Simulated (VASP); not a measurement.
# As (R-3m) in VASP: a series of runs, part 2 of 2

VASP 6.6.1. The steps go on from the part before.

### Step 4. Electric field gradients, PBE (21.76 Å³/atom)

This run uses another cell than the first one, of 21.76 Å³/atom.

Contents of INCAR:

```
SYSTEM = As
PREC = Accurate
ENCUT = 400
EDIFF = 1E-8
ISMEAR = -1
SIGMA = 0.05
LREAL = .False.
LASPH = .True.
NELM = 120
ALGO = Normal
ISIF = 2
LWAVE = .False.
LCHARG = .False.
GGA = PE
LEFG = .True.
NBANDS = 22
GGA_COMPAT = .False.
```

Contents of KPOINTS:

```
Automatic mesh
0
Gamma
  13 13 13
  0 0 0
```

Contents of POSCAR:

```
As
1.0
    1.8921984922      1.0924613088      3.5088552423
   -1.8921984922      1.0924613088      3.5088552423
    0.0000000000     -2.1849226177      3.5088552423
As
2
Direct
    0.2275400000      0.2275400000      0.2275400000
    0.7724600000      0.7724600000      0.7724600000
```

Potentials or basis: VASP PAW PBE potentials, release 64 (As_d).

The run is started by

```bash
$ cat potpaw_PBE.64/As_d/POTCAR > POTCAR
$ mpirun -np 1 vasp_std > vasp.out
```

OUTCAR:

```text
SYSTEM = As
   PREC = Accurate
   ENCUT = 400
   EDIFF = 1E-8
   ISMEAR = -1
   LREAL = .False.
   LASPH = .True.
   NELM = 120
   ISIF = 2
   GGA = PE

 ion  position               nearest neighbor table
   1  0.228  0.228  0.228-   2 2.53   2 2.53   2 2.53
   2  0.772  0.772  0.772-   1 2.53   1 2.53   1 2.53

  LATTYP: Found a trigonal (rhomboedric) cell.
 ALAT       =     4.1335156896
 COS(alpha) =     0.5808936906

  Lattice vectors:

 A1 = (   1.8921984922,   1.0924613088,   3.5088552423)
[... 811 lines left out ...]
  FREE ENERGIE OF THE ION-ELECTRON SYSTEM (eV)
  ---------------------------------------------------
  free  energy   TOTEN  =        -9.3493168016 eV

  energy  without entropy=       -9.3484276247  energy(sigma->0) =       -9.34887221

 Electric field gradients (V/A^2)
---------------------------------------------------------------------
 ion       V_xx      V_yy      V_zz      V_xy      V_xz      V_yz
---------------------------------------------------------------------
   1      24.537    24.537   -49.075    -0.000    -0.000     0.000
   2      24.537    24.537   -49.075    -0.000    -0.000     0.000
---------------------------------------------------------------------

 Electric field gradients after diagonalization (V/A^2)
 (convention: |V_zz| > |V_xx| > |V_yy|)
----------------------------------------------------------------------
 ion       V_xx      V_yy      V_zz     asymmetry (V_yy - V_xx)/ V_zz
----------------------------------------------------------------------
   1      24.537    24.537   -49.075       0.000
   2      24.537    24.537   -49.075       0.000
----------------------------------------------------------------------

           NMR quadrupolar parameters

 Cq : quadrupolar parameter    Cq=e*Q*V_zz/h
 eta: asymmetry parameters     (V_yy - V_xx)/ V_zz
 Q  : nuclear electric quadrupole moment in mb (millibarn)
----------------------------------------------------------------------
 ion       Cq(MHz)       eta       Q (mb)
----------------------------------------------------------------------
   1      -0.119       0.000       1.000
   2      -0.119       0.000       1.000
----------------------------------------------------------------------
```

OSZICAR:

```text
N       E                     dE             d eps       ncg     rms          rms(c)
DAV:   1     0.180153619387E+03    0.18015E+03   -0.11609E+04 13444   0.593E+03
DAV:   2     0.164295915564E+02   -0.16372E+03   -0.15649E+03 10332   0.794E+02
DAV:   3    -0.822484395663E+01   -0.24654E+02   -0.24249E+02 11106   0.138E+02
DAV:   4    -0.934741359359E+01   -0.11226E+01   -0.11208E+01 11922   0.343E+01
DAV:   5    -0.936774088118E+01   -0.20327E-01   -0.20327E-01 11322   0.562E+00    0.382E+00
DAV:   6    -0.935535476311E+01    0.12386E-01   -0.79569E-03 13560   0.108E+00    0.227E+00
DAV:   7    -0.934902768517E+01    0.63271E-02   -0.11060E-02 14514   0.109E+00    0.109E-01
DAV:   8    -0.934926589465E+01   -0.23821E-03   -0.91050E-04 11844   0.362E-01    0.345E-02
DAV:   9    -0.934931463850E+01   -0.48744E-04   -0.67224E-05 12082   0.647E-02    0.710E-03
DAV:  10    -0.934931622286E+01   -0.15844E-05   -0.53945E-06 13548   0.293E-02    0.372E-03
DAV:  11    -0.934931690625E+01   -0.68339E-06   -0.12175E-06 11568   0.752E-03    0.122E-03
DAV:  12    -0.934931674805E+01    0.15820E-06   -0.15902E-07 13556   0.614E-03    0.278E-04
DAV:  13    -0.934931679379E+01   -0.45738E-07   -0.14508E-08  9632   0.120E-03    0.748E-05
DAV:  14    -0.934931680157E+01   -0.77816E-08   -0.95872E-10  6642   0.300E-04
   1 F= -.93493168E+01 E0= -.93488722E+01  d E =-.889177E-03
```

stdout:

```text
POSCAR found type information on POSCAR As
 POSCAR found :  1 types and       2 ions
 scaLAPACK will be used
 LDA part: xc-table for (Slater+PW92), standard interpolation
 POSCAR, INCAR and KPOINTS ok, starting setup
 FFT: planning ... GRIDC
 FFT: planning ... GRID_SOFT
 FFT: planning ... GRID
 WAVECAR not read
 entering main loop
ion   1

ion   2
```

Run time: 1.8 min. Hardware: 1 thread of AMD EPYC 9R45 (Zen 5), shared host; peak memory 0.2 GiB.

Results:

| Property | Result |
| --- | --- |
| Free energy | -9.3493 eV |
| Pressure | 1.9 GPa |
| Largest force | 0.110 eV/Å |
| Band gap on the k mesh | zero (bands 15 and 16 overlap by 0.36 eV) |
| Largest electric field gradient by atom | As -49.1 V/Å² |

Forces in eV/Å, atoms in the order of the input:
```
As   0.000  0.000  0.110
As   0.000  0.000 -0.110
```

Electric field gradients, principal values (V/Å²):
| atom | least | middle | greatest (by size) |
| --- | --- | --- | --- |
| 1 As | 24.537 | 24.537 | -49.075 |
| 2 As | 24.537 | 24.537 | -49.075 |

Caveat: without QUAD_EFG the Cq values of the log hold for a quadrupole moment of 1 mb, not for the nuclei.

### Step 5. The runs side by side

```csv
cell,gap on the mesh (eV),pressure (GPa),largest force (eV/Å)
"a = 4.079 Å, angles 54.5°, 2 atoms",none,5.2,0.38
"a = 4.106 Å, angles 54.5°, 2 atoms",none,3.5,0.24
"a = 4.134 Å, angles 54.5°, 2 atoms",none,1.9,0.11
```

Alike in all rows: task electric field gradients; level PBE; potentials or basis VASP PAW PBE potentials, release 64 (As_d); no spin polarisation; k mesh 13 × 13 × 13; cutoff (eV) 400; smearing fermi-dirac 0.05 eV.

Caveats: the cell stands under pressure (at least some runs).

Total energies depend on the potentials used, so only differences within one code and one set of settings carry meaning.
